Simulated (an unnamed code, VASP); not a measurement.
## Two plane-wave programs on MgZr2N2

```xyz
5
Lattice="-1.8733 1.8733 5.0614 1.8733 -1.8733 5.0614 1.8733 1.8733 -5.0614" Properties=species:S:1:pos:R:3 pbc="T T T"
Mg    0.0000    0.0000    0.0000
Zr    0.0000    1.8733    2.5307
Zr    1.8733    0.0000    2.5307
N     0.0000    0.0000    6.1990
N     0.0000    0.0000    3.9238
```

Change from the starting cell: species swapped into the LuMn2Ge2 type (I4/mmm, No. 139).

Alike in both runs: task relaxation of cell and atoms; functional PBE; k mesh 6 × 6 × 6; occupations gaussian, width 0.1 eV; no spin polarisation.

|  | VASP | unnamed code |
| --- | --- | --- |
| version | VASP 6.6.1 | unnamed code |
| potentials or method | VASP PAW PBE potentials, release 64 (Mg, Zr_sv, N), cutoff 600 eV | scalar-relativistic, plane waves, PAW |
| valence electrons in the cell | 36 | 44 |

|  | VASP | unnamed code | unnamed code less VASP |
| --- | --- | --- | --- |
| gap on the k mesh at the Fermi level, each at its own relaxed structure (eV) | none | none | - |
| relaxed volume (Å³/atom) | 18.69 | 18.74 | +0.049 |
| relaxed cell length with the largest relative difference (Å) | 5.845 | 5.867 | +0.0228 |

A gap of «none» marks a metal or a gap that the smearing closes. VASP's potentials hold 36 valence electrons a cell and the unnamed code's 44, so a difference there can come from the potentials and not from the codes.

The k mesh is coarse, so the values compare programs but aren't converged. Noted on VASP's run: the volume moved by over 15 %.

Time and hardware:

- unnamed code: 62 s of wall time on 1 thread of an Intel Xeon Platinum 8488C (Sapphire Rapids), started by `dft run input.yaml --threads 1 --pin off --max-ram 2560MiB --backend cpu --events-out ev --progress --plain --runs-dir out`.

Each time is that of a single run on a shared host, so it is rough. The unnamed code's time covers its whole relaxation, of 20 steps. The unnamed code was a development build. These times show the scale of the cost.
